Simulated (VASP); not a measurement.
# Si3Ge (P-4m2) in VASP: single point with PBE0

Aim: the single point of Si3Ge with PBE0.

Everything below comes from runs of VASP 6.6.1. Logs are shortened: lines on timing, memory, paths and dates and some standing lists are left out, and cuts for length are marked.

### Step 1. The cell of the first run

It takes space group P-4m2 (No. 115, tetragonal). Conventional cell: a = 3.888 Å, b = 3.888 Å, c = 5.484 Å, α = 90.00°, β = 90.00°, γ = 90.00°. Within 3.1 Å of Si (site symmetry 2mm) lie 2 Si at 2.36 Å and 2 Ge at 2.39 Å. Si (site symmetry -4m2) has 4 Si at 2.36 Å within 3.1 Å. Within 3.2 Å of Ge (site symmetry -4m2) lie 4 Si at 2.39 Å.

### Step 2. Single point, PBE0

Input file POSCAR:

```
Si3Ge
1.0
    3.8880966146      0.0000000000      0.0000000000
    0.0000000000      3.8880966146      0.0000000000
    0.0000000000      0.0000000000      5.4836776114
Si Ge
3 1
Direct
    0.5000000000      0.0000000000      0.7548774919
    0.5000000000      0.5000000000      0.0000000000
    0.0000000000      0.5000000000      0.2451225081
    0.0000000000      0.0000000000      0.5000000000
```

Input file INCAR.step1:

```
  PREC = Accurate
  ENCUT = 520
  EDIFF = 1E-5
  ISMEAR = 0
  SIGMA = 0.01
  LREAL = False
  LASPH = True
  NELM = 80
  ALGO = Normal
  ISIF = 2
  LWAVE = True
  LCHARG = False
  GGA = PE
  NBANDS = 21
```

Input file INCAR.step2:

```
  PREC = Accurate
  ENCUT = 520
  EDIFF = 1E-7
  ISMEAR = 0
  SIGMA = 0.01
  LREAL = False
  LASPH = True
  NELM = 80
  ALGO = Normal
  ISIF = 2
  LWAVE = False
  LCHARG = False
  GGA = PE
  LHFCALC = True
  AEXX = 0.25
  PRECFOCK = Normal
  ISTART = 1
  NBANDS = 21
```

Input file KPOINTS:

```
Automatic mesh
0
Gamma
  4 4 4
```

Potentials or basis: VASP PAW PBE potentials, release 64 (Si, Ge_d).

Run with:

```sh
cat potpaw_PBE.64/Si/POTCAR potpaw_PBE.64/Ge_d/POTCAR > POTCAR
cp INCAR.step1 INCAR
mpirun -np 1 vasp_std > vasp.out
cp INCAR.step2 INCAR
mpirun -np 1 vasp_std > vasp.out
```

OUTCAR:

```text
PREC = Accurate
   ENCUT = 520
   EDIFF = 1E-7
   ISMEAR = 0
   LREAL = False
   LASPH = True
   NELM = 80
   ISIF = 2
   GGA = PE
   LHFCALC = True
   AEXX = 0.25
   PRECFOCK = Normal
   ISTART = 1

 ion  position               nearest neighbor table
   1  0.500  0.000  0.755-   2 2.36   2 2.36   4 2.39   4 2.39
   2  0.500  0.500  0.000-   1 2.36   3 2.36   1 2.36   3 2.36
   3  0.000  0.500  0.245-   2 2.36   2 2.36   4 2.39   4 2.39
   4  0.000  0.000  0.500-   1 2.39   3 2.39   3 2.39   1 2.39

  LATTYP: Found a simple tetragonal cell.
 ALAT       =     3.8880966146
 C/A-ratio  =     1.4103758612

  Lattice vectors:

 A1 = (   3.8880966146,   0.0000000000,   0.0000000000)
 A2 = (   0.0000000000,   3.8880966146,   0.0000000000)
 A3 = (   0.0000000000,   0.0000000000,   5.4836776114)

Analysis of symmetry for initial positions (statically):
=====================================================================
 Subroutine PRICEL returns:
 Original cell was already a primitive cell.

 Routine SETGRP: Setting up the symmetry group for a
 simple tetragonal supercell.

 Subroutine GETGRP returns: Found  8 space group operations
 (whereof  8 operations were pure point group operations)
 out of a pool of 16 trial point group operations.

The static configuration has the point symmetry D_2d.

Analysis of symmetry for dynamics (positions and initial velocities):
=====================================================================
 Subroutine PRICEL returns:
 Original cell was already a primitive cell.

 Routine SETGRP: Setting up the symmetry group for a
 simple tetragonal supercell.

 Subroutine GETGRP returns: Found  8 space group operations
 (whereof  8 operations were pure point group operations)
 out of a pool of 16 trial point group operations.

The dynamic configuration has the point symmetry D_2d.

 Subroutine INISYM returns: Found  8 space group operations
 (whereof  8 operations are pure point group operations),
 and found     1 'primitive' translations

----------------------------------------------------------------------------------------

                                     Primitive cell

  volume of cell :      82.8984

  direct lattice vectors                    reciprocal lattice vectors
     3.888096615  0.000000000  0.000000000     0.257195255  0.000000000  0.000000000
     0.000000000  3.888096615  0.000000000     0.000000000  0.257195255  0.000000000
     0.000000000  0.000000000  5.483677611     0.000000000  0.000000000  0.182359371

  length of vectors
     3.888096615  3.888096615  5.483677611     0.257195255  0.257195255  0.182359371

  position of ions in fractional coordinates (direct lattice)
     0.500000000  0.000000000  0.754877492
     0.500000000  0.500000000  0.000000000
     0.000000000  0.500000000  0.245122508
     0.000000000  0.000000000  0.500000000

  ion indices of the primitive-cell ions
   primitive index   ion index
                 1           1
                 2           2
                 3           3
                 4           4

----------------------------------------------------------------------------------------

 KPOINTS: Automatic mesh

Automatic generation of k-mesh.
 Grid dimensions read from file:
 generate k-points for:    4    4    4

 Generating k-lattice:

  Cartesian coordinates                     Fractional coordinates (reciprocal lattice)
     0.064298814  0.000000000  0.000000000     0.250000000  0.000000000  0.000000000
     0.000000000  0.064298814  0.000000000     0.000000000  0.250000000  0.000000000
     0.000000000  0.000000000  0.045589843     0.000000000  0.000000000  0.250000000

  Length of vectors
     0.064298814  0.064298814  0.045589843

  Shift w.r.t. Gamma in fractional coordinates (k-lattice)
     0.000000000  0.000000000  0.000000000

 Subroutine IBZKPT returns following result:
 ===========================================

 Found     18 irreducible k-points:

 Following reciprocal coordinates:
            Coordinates               Weight
  0.000000  0.000000  0.000000      1.000000
  0.250000  0.000000  0.000000      4.000000
  0.500000  0.000000  0.000000      2.000000
  0.250000  0.250000  0.000000      4.000000
  0.500000  0.250000  0.000000      4.000000
  0.500000  0.500000  0.000000      1.000000
[... 10 lines left out ...]
  0.500000  0.250000  0.500000      4.000000
  0.500000  0.500000  0.500000      1.000000
   k-points           NKPTS =     18   k-points in BZ     NKDIM =     64   number of bands    NBANDS=     21
   number of dos      NEDOS =    301   number of ions     NIONS =      4
   total plane-waves  NPLWV =  37800
   dimension x,y,z NGX =    30 NGY =   30 NGZ =   42
   dimension x,y,z NGXF=    60 NGYF=   60 NGZF=   84
   ions per type =               3   1
   NGX,Y,Z   is equivalent  to a cutoff of  12.83, 12.83, 12.73 a.u.
   NGXF,Y,Z  is equivalent  to a cutoff of  25.65, 25.65, 25.47 a.u.
 SYSTEM =  unknown system
   PREC   = accura    normal or accurate (medium, high low for compatibility)
   ISTART =      1    job   : 0-new  1-cont  2-samecut
   ICHARG =      0    charge: 1-file 2-atom 10-const
   ISPIN  =      1    spin polarized calculation?
   LNONCOLLINEAR =      F non collinear calculations
   LSORBIT =      F    spin-orbit coupling
   LASPH  =      T    aspherical Exc in radial PAW
   ENCUT  =  520.0 eV  38.22 Ry    6.18 a.u.   7.23  7.23 10.20*2*pi/ulx,y,z
   NELM   =     80;   NELMIN=  2; NELMDL=  0     # of ELM steps
   EDIFF  = 0.1E-06   stopping-criterion for ELM
   LREAL  =      F    real-space projection
   EDIFFG = 0.1E-05   stopping-criterion for IOM
   NSW    =      0    number of steps for IOM
   IBRION =     -1    ionic relax: 0-MD 1-quasi-New 2-CG
   NFREE  =      0    steps in history (QN), initial steepest desc. (CG)
   ISIF   =      2    stress and relaxation
   ISYM   =      3    0-nonsym 1-usesym 2-fastsym
   POTIM  = 0.5000    time-step for ionic-motion
   TEBEG  =    0.0;   TEEND  =   0.0 temperature during run
   PSTRESS=    0.0 pullay stress
   NELECT =      26.0000    total number of electrons
   NUPDOWN=      -1.0000    fix difference up-down
   EMIN   =  10.00;   EMAX   =-10.00  energy-range for DOS
   EFERMI =   0.00;   METHOD = LEGACY
   ISMEAR =     0;   SIGMA  =   0.01  broadening in eV -4-tet -1-fermi 0-gaus
   EFERMI_NEDOS =   21; number of points for ismear=-14 and -15
   IALGO  =     38    algorithm
   IMIX   =      1    mixing-type and parameters
     AMIX     =   0.40;   BMIX     =  1.00
     AMIX_MAG =   1.60;   BMIX_MAG =  1.00
  volume/ion in A,a.u.               =      20.72       139.86
  Fermi-wavevector in a.u.,A,eV,Ry     =   1.112288  2.101920 16.832920  1.237185
  Thomas-Fermi vector in A             =   2.248861
   LORBIT       =      0    0 simple, 1 ext, 2 COOP (PROOUT), +10 PAW based schemes
   GGA     = PE    functional components
   LHFCALC =     T    Hartree Fock is set to
   PRECFOCK=normal    Normal, Fast or Accurate (Low or Medium for compatibility)
   ENCUT4O =  -1.0   cutoff for four orbital integrals eV
   NKREDX  =     1    reduce k-point grid by
   NKREDY  =     1    reduce k-point grid by
   NKREDZ  =     1    reduce k-point grid by
   AEXX    =    0.2500 exact exchange contribution
   HFSCREEN=    0.0000 screening length (either q_TF or 0.3 A-1)
   HFSCREENC=   0.0000 screening length for correlation (either q_TF or 0.3 A-1)
   ENCUTFOCK=  -1.0 apply spherical cutoff to Coloumb kernel
   IVDW    =     0    specifies the selected vdW correction
   LEPSILON=     F    determine dielectric tensor
   LRPA    =     F    only Hartree local field effects (RPA)
 non-spin polarized calculation
 Gauss-broadening in eV      SIGMA  =   0.01
  energy-cutoff  :      520.00
  volume of cell :       82.90
 maximum number of plane-waves:      2248
 NGX is ok and might be reduce to    30
  NGX = 24; NGY = 24; NGZ = 32

 number of electron      26.0000021 magnetization

 Free energy of the ion-electron system (eV)
  ---------------------------------------------------
  ext. energy  EPLUGINS =         0.00000000
  ---------------------------------------------------
  free energy    TOTEN  =       -26.07384566 eV

  energy without entropy =      -26.07384566  energy(sigma->0) =      -26.07384566

 E-fermi :   4.9700     XC(G=0):  -7.5533

 val. band max:        4.8927089124   @ k =   0.0000   0.0000   0.0000
 cond. band min:       6.5155212295   @ k =   0.5000   0.5000   0.0000
 fundamental gap:      1.6228123171
 Fermi energy:         4.9700218824

 k-point     1 :       0.0000    0.0000    0.0000
  band No.  band energies     occupation
      1     -22.4547      2.00000
      2     -22.4500      2.00000
      3     -22.4500      2.00000
      4     -22.4282      2.00000
      5     -22.4181      2.00000
      6      -8.6836      2.00000
[... 13 lines left out ...]
     20      13.9580      0.00000
     21      14.6075      0.00000

 k-point     2 :       0.2500    0.0000    0.0000
  band No.  band energies     occupation
      1     -22.4528      2.00000
      2     -22.4501      2.00000
      3     -22.4499      2.00000
      4     -22.4269      2.00000
      5     -22.4192      2.00000
      6      -8.0999      2.00000
[... 13 lines left out ...]
     20      13.0036      0.00000
     21      14.2961      0.00000

 k-point     3 :       0.5000    0.0000    0.0000
  band No.  band energies     occupation
      1     -22.4538      2.00000
      2     -22.4498      2.00000
      3     -22.4476      2.00000
      4     -22.4251      2.00000
      5     -22.4203      2.00000
      6      -6.6461      2.00000
[... 13 lines left out ...]
     20      12.3761      0.00000
     21      12.6493      0.00000
[... 313 lines left out ...]
 k-point    17 :       0.5000    0.2500    0.5000
  band No.  band energies     occupation
      1     -22.4538      2.00000
      2     -22.4519      2.00000
      3     -22.4429      2.00000
      4     -22.4244      2.00000
      5     -22.4216      2.00000
      6      -5.7775      2.00000
[... 13 lines left out ...]
     20      13.7325      0.00000
     21      13.9028      0.00000

 k-point    18 :       0.5000    0.5000    0.5000
  band No.  band energies     occupation
      1     -22.4536      2.00000
      2     -22.4536      2.00000
      3     -22.4389      2.00000
      4     -22.4235      2.00000
      5     -22.4228      2.00000
      6      -4.5174      2.00000
[... 13 lines left out ...]
     20      11.6149      0.00000
     21      11.6149      0.00000

------------------------ aborting loop because EDIFF is reached ----------------------------------------

  FORCE on cell =-STRESS in cart. coord.  units (eV):
  Direction    XX          YY          ZZ          XY          YZ          ZX
  --------------------------------------------------------------------------------------
  -------------------------------------------------------------------------------------
  Total        0.0155157      0.0155157     -0.5297124      0.0000000      0.0000000     -0.0000000
  in kB        0.2998717      0.2998717    -10.2377538      0.0000000      0.0000000     -0.0000000
  external PRESSURE =      -3.2126702 kB  Pullay stress =       0.0000000 kB

 VOLUME and BASIS-vectors are now :
 -----------------------------------------------------------------------------
  energy-cutoff  :      520.00
  volume of cell :       82.90
      direct lattice vectors                 reciprocal lattice vectors
     3.888096615  0.000000000  0.000000000     0.257195255  0.000000000  0.000000000
     0.000000000  3.888096615  0.000000000     0.000000000  0.257195255  0.000000000
     0.000000000  0.000000000  5.483677611     0.000000000  0.000000000  0.182359371

 POSITION                                       TOTAL-FORCE (eV/Angst)
 -----------------------------------------------------------------------------------
      1.94405      0.00000      4.13950         0.000000      0.000000      0.042921
      1.94405      1.94405      0.00000        -0.000000      0.000000      0.000000
      0.00000      1.94405      1.34417         0.000000     -0.000000     -0.042921
      0.00000      0.00000      2.74184         0.000000     -0.000000      0.000000
 -----------------------------------------------------------------------------------
    total drift:                                0.000000     -0.000000     -0.000001

  FREE ENERGIE OF THE ION-ELECTRON SYSTEM (eV)
  ---------------------------------------------------
  free  energy   TOTEN  =       -26.0738456585 eV

  energy  without entropy=      -26.0738456585  energy(sigma->0) =      -26.07384566
```

It took 34 min on 1 thread of Intel Xeon Platinum 8488C (Sapphire Rapids), shared host; peak memory 0.23 GiB.

Results:

```yaml
Free_energy: -26.0738 eV
Pressure: -0.3 GPa
Largest_force: 0.043 eV/Å
Band_gap_on_the_k_mesh: 1.62 eV (least direct gap 1.92 eV)
```

Forces in eV/Å, atoms in the order of the input:
```
Si   0.000  0.000  0.043
Si   0.000  0.000  0.000
Si   0.000  0.000 -0.043
Ge   0.000  0.000  0.000
```

Stress tensor (GPa, compression positive):
```
 0.03  0.00  0.00
 0.00  0.03  0.00
 0.00  0.00 -1.02
```

Caveat: the PAW data sets were made with another functional, which shifts forces and pressure a little.
